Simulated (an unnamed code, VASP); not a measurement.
One calculation of Li, two programs

```
CELL_PARAMETERS angstrom
0.00000 2.31210 2.09190
2.31210 0.00000 2.09190
2.31210 2.31210 0.00000
ATOMIC_POSITIONS crystal
Li 0.00000 0.00000 0.00000
```

Change from the starting cell: strain +0.050 along x and y, -0.050 along z, atoms carried along.

Alike in both runs: task single point; functional r2SCAN; k mesh 18 × 18 × 18; occupations gaussian, width 0.15 eV; no spin polarisation.

```csv
,VASP,unnamed code
version,VASP 6.6.1,unnamed code
potentials or method,"VASP PAW PBE potentials, release 64 (Li_sv)","scalar-relativistic, plane waves, PAW"
plane-wave cutoff (eV),830,500
valence electrons in the cell,3,3
```

```tsv
	VASP	unnamed code	unnamed code less VASP
gap on the k mesh at the Fermi level (eV)	none	none	-
pressure (GPa)	-0.8	-0.8	+0.09
traceless stress, the component that is largest in VASP (GPa)	0.12	0.08	-0.042
```

VASP's potentials were made for PBE, not for r2SCAN. A gap of «none» marks a metal or a gap that the smearing closes.
